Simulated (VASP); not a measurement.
Wanted: the native input for a VASP 6.6.1 run.

- Task: single point
- Functional: PBE
- Potentials or basis: VASP PAW PBE potentials, release 64 (Ta_pv, Mo_sv, C)
- Cutoff: 600 eV
- k mesh: 7 × 7 × 3
- Occupations: methfessel-paxton, width 0.15 eV
- Spin: no spin polarisation
- Dipole correction: no
- Further INCAR settings: ALGO = Normal; EDIFF = 1e-06; NBANDS = 34

The structure of TaMo2C3 lies in POSCAR:

```
TaMo2C3
1.0
    3.1166000000      0.0000000000      0.0000000000
   -1.5583000000      2.6990547734      0.0000000000
    0.0000000000      0.0000000000      7.6863000000
Ta Mo C
1 2 3
Direct
    0.0000000000      0.0000000000      0.0000000000
    0.3333333333      0.6666666667      0.6692000000
    0.6666666667      0.3333333333      0.3308000000
    0.0000000000      0.0000000000      0.5000000000
    0.3333333333      0.6666666667      0.1679000000
    0.6666666667      0.3333333333      0.8321000000
```

One way to write it, as run:

INCAR

```
SYSTEM = TaMo2C3
  PREC = Accurate
  ENCUT = 600
  EDIFF = 1E-6
  ISMEAR = 1
  SIGMA = 0.15
  LREAL = .FALSE.
  LASPH = .TRUE.
  NELM = 120
  ALGO = Normal
  ISIF = 2
  LWAVE = .FALSE.
  LCHARG = .TRUE.
  GGA = PE
  LELF = .TRUE.
  LVHAR = .TRUE.
  NBANDS = 34
  GGA_COMPAT = .FALSE.
```

KPOINTS

```
regular mesh
0
G
  7 7 3
  0 0 0
```

Potentials or basis: VASP PAW PBE potentials, release 64 (Ta_pv, Mo_sv, C).

Command:

```console
$ cat potpaw_PBE.64/Ta_pv/POTCAR potpaw_PBE.64/Mo_sv/POTCAR potpaw_PBE.64/C/POTCAR > POTCAR
$ mpirun -np 1 vasp_std > vasp.out
```

Results of the run:

```yaml
Pressure: -2.4 GPa
Largest_force: 0.185 eV/Å
Band_gap_on_the_k_mesh: zero (an odd number of electrons rules out a gap without spin polarisation)
```

Caveat: spin-orbit coupling is left out, which moves the levels of the heavy elements; an odd number of electrons without spin polarisation forces a metal; a magnetic or distorted state may lie lower.

Run time: 63 s on 1 thread of Intel Xeon 8481C, with other jobs on the host, peak memory 0.24 GiB.
